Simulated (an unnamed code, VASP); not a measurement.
## Two plane-wave programs on C

The input INCAR:

```
PREC     = Accurate       # precision mode
ENCUT    = 600            # plane-wave cutoff, eV
EDIFF    = 1E-6           # SCF threshold, eV
ISMEAR   = -1             # smearing method
SIGMA    = 0.1            # smearing width, eV
LREAL    = False          # projectors in reciprocal space
LASPH    = True           # aspherical terms in the spheres
NELM     = 60             # most SCF steps
ALGO     = Normal         # electronic algorithm
ISIF     = 3              # what is computed and relaxed
LWAVE    = False          # write WAVECAR
LCHARG   = False          # write CHGCAR
GGA      = RP             # functional
IBRION   = 2              # ionic algorithm
NSW      = 80             # ionic steps
EDIFFG   = -0.01          # ionic threshold
```

The input KPOINTS:

```
regular mesh
0
Gamma
  11 11 15
```

Contents of POSCAR:

```
C
1.0
    3.3438265309      0.0000000000      0.0000000000
   -1.6719132655      2.8958387216      0.0000000000
    0.0000000000      0.0000000000      2.0497656634
C
3
Direct
    0.0000000000      0.0000000000      0.0000000000
    0.3333333333      0.6666666667      0.5000000000
    0.6666666667      0.3333333333      0.5000000000
```

Input for the unnamed code:

```yaml
crystal:
  lattice:
    - [3.3438265309, 0.0, 0.0]
    - [-1.6719132655, 2.8958387216, 0.0]
    - [0.0, 0.0, 2.0497656634]
  atoms:
    - { symbol: C, position: [0.0, 0.0, 0.0] }
    - { symbol: C, position: [0.3333333333, 0.6666666667, 0.5] }
    - { symbol: C, position: [0.6666666667, 0.3333333333, 0.5] }
hamiltonian:
  xc: rpbe
  pseudopotentials:
    kind: paw
    paw:
      C: "pseudopotentials/C.paw"
basis:
  ecutwfc: 420
  fft_grid_basis: typed
kpoints:
  mp_grid: { grid: [11, 11, 15], shift: [0, 0, 0] }
magnetization:
  spin_polarized: false
scf:
  occupations: { method: fermi_dirac, width: 0.1 }
relax:
  max_steps: 60
  f_tol: 0.01
  cell: {}
```

Alike in both runs: task relaxation of cell and atoms; functional RPBE; k mesh 11 × 11 × 15; occupations fermi-dirac, width 0.1 eV; no spin polarisation.

|  | VASP | unnamed code |
| --- | --- | --- |
| version | VASP 6.6.1 | unnamed code |
| potentials or method | VASP PAW PBE potentials, release 64 (C), cutoff 600 eV | plane waves (420 eV) with PAW, scalar-relativistic |
| valence electrons in the cell | 12 | 12 |

```tsv
	VASP	unnamed code	unnamed code less VASP
relaxed volume (Å³/atom)	9.40	20.20	+10.810
relaxed cell length with the largest relative difference (Å)	5.032	7.370	+2.3380
```

VASP's potentials were made for PBE, not for RPBE. One of these differences is far larger than is usual between the two programs; its cause wasn't traced.

Noted on VASP's run: the volume moved by over 15 %.

Cost of the runs:

- unnamed code: 30 s of wall time on 2 threads of an AMD EPYC 9R45 (Zen 5), started by `dft run input.yaml --threads 2 --pin off --max-ram 5120MiB --backend cpu --events-out ev --progress --plain --runs-dir out`.

Each time is that of a single run on a host shared with other jobs, which can slow it. The unnamed code's time covers its whole relaxation, of 50 steps. The unnamed code was a development build.
